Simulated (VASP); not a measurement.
Write the native input for VASP 6.6.1 that does the following.

- Task: single point
- Functional: r2SCAN
- Potentials or basis: VASP PAW PBE potentials, release 64 (Ga_d, Sb)
- Cutoff: 550 eV
- k mesh: 7 × 7 × 7
- Occupations: fermi-dirac, width 0.05 eV
- Spin: no spin polarisation
- Dipole correction: no
- Further INCAR settings: ALGO = Normal; EDIFF = 1e-06; NBANDS = 16

The system is GaSb.

```xyz
2
Lattice="0.0000 3.0567 3.0567 3.0567 0.0000 3.0567 3.0567 3.0567 0.0000" Properties=species:S:1:pos:R:3 pbc="T T T"
Ga    0.0000    0.0000    0.0000
Sb    1.5283    1.5283    1.5283
```

These files were run (other wordings do the same):

POSCAR

```
GaSb
1.0
    0.0000000000      3.0566970000      3.0566970000
    3.0566970000      0.0000000000      3.0566970000
    3.0566970000      3.0566970000      0.0000000000
Ga Sb
1 1
Direct
    0.0000000000      0.0000000000      0.0000000000
    0.2500000000      0.2500000000      0.2500000000
```

INCAR.step1

```
SYSTEM = GaSb
ALGO = Normal
EDIFF = 1E-5
ENCUT = 550
GGA = PE
GGA_COMPAT = .False.
ISMEAR = -1
LASPH = .True.
LCHARG = .False.
LREAL = .False.
LWAVE = .True.
NBANDS = 16
NELM = 120
PREC = Accurate
SIGMA = 0.05
```

INCAR.step2

```
SYSTEM = GaSb
ALGO = Normal
EDIFF = 1E-6
ENCUT = 550
GGA_COMPAT = .False.
ISIF = 2
ISMEAR = -1
ISTART = 1
LASPH = .True.
LCHARG = .False.
LMIXTAU = .True.
LREAL = .False.
LWAVE = .False.
METAGGA = R2SCAN
NBANDS = 16
NELM = 120
PREC = Accurate
SIGMA = 0.05
```

KPOINTS

```
k-points
0
Gamma
  7 7 7
  0 0 0
```

Potentials or basis: VASP PAW PBE potentials, release 64 (Ga_d, Sb).

Launch:

```bash
$ cat potpaw_PBE.64/Ga_d/POTCAR potpaw_PBE.64/Sb/POTCAR > POTCAR
$ cp INCAR.step1 INCAR
$ mpirun -np 1 vasp_std > vasp.out
$ cp INCAR.step2 INCAR
$ mpirun -np 1 vasp_std > vasp.out
```

Results of the run:

```
Pressure               : 0.6 GPa
Band gap on the k mesh : 0.47 eV
```

Caveat: semilocal functionals underestimate gaps, and a narrow one can read as zero; the PAW data sets were made with another functional, which shifts forces and pressure a little; spin-orbit coupling is left out, which moves the levels of the heavy elements; an odd mesh through Γ misses points on the zone boundary, where band edges can lie.

Run time: 76 s on 1 thread of Intel Xeon 8481C, with other jobs on the host, peak memory 0.22 GiB.
